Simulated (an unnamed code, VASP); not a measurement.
## NaB2 in VASP and in the unnamed code

```
Na B
1.0
     0.00000    2.92462    4.89419
     1.57809    0.00000    4.89419
     1.57809    2.92462    0.00000
Na B
1 2
Direct
  0.00000 0.00000 0.00000
  0.74288 0.74288 0.25712
  0.25712 0.25712 0.74288
```

Alike in both runs: functional PBE; k mesh 18 × 18 × 18; occupations gaussian, width 0.1 eV; no spin polarisation.

The unnamed code relaxed the structure, and its values are those at the end. VASP's run is a single point on that final structure, the one shown.

|  | VASP | unnamed code |
| --- | --- | --- |
| version | VASP 6.6.1 | unnamed code |
| potentials or method | VASP PAW PBE potentials, release 64 (Na_pv, B) | scalar-relativistic, plane waves, PAW |
| plane-wave cutoff (eV) | 520 | 420 |
| valence electrons in the cell | 13 | 15 |

|  | VASP | unnamed code | unnamed code less VASP |
| --- | --- | --- | --- |
| gap on the k mesh at the Fermi level (eV) | none | none | - |
| pressure (GPa) | 0.0 | 0.0 | 0.00 |

A gap of «none» marks a metal or a gap that the smearing closes. The functional is the same, so the differences come from potentials, cutoffs and numerics. VASP's potentials hold 13 valence electrons a cell and the unnamed code's 15, so a difference there can come from the potentials and not from the codes.

Run times:

|  | VASP | unnamed code |
| --- | --- | --- |
| wall time | not given | 231 s |
| run on | 1 core | 1 thread |
| processor | Intel Xeon Platinum 8275CL (Skylake/Cascade Lake) | Intel Xeon Platinum 8259CL (Skylake/Cascade Lake) |
| launch command | `mpirun -np 1 vasp_std > vasp.out` | `dft run input.yaml --threads 1 --pin off --max-ram 2048MiB --backend cpu --events-out ev --progress --plain --runs-dir out` |

Each time is that of a single run on a shared host, so it is rough. The unnamed code's time covers its whole relaxation, of 8 steps. The unnamed code was a development build.
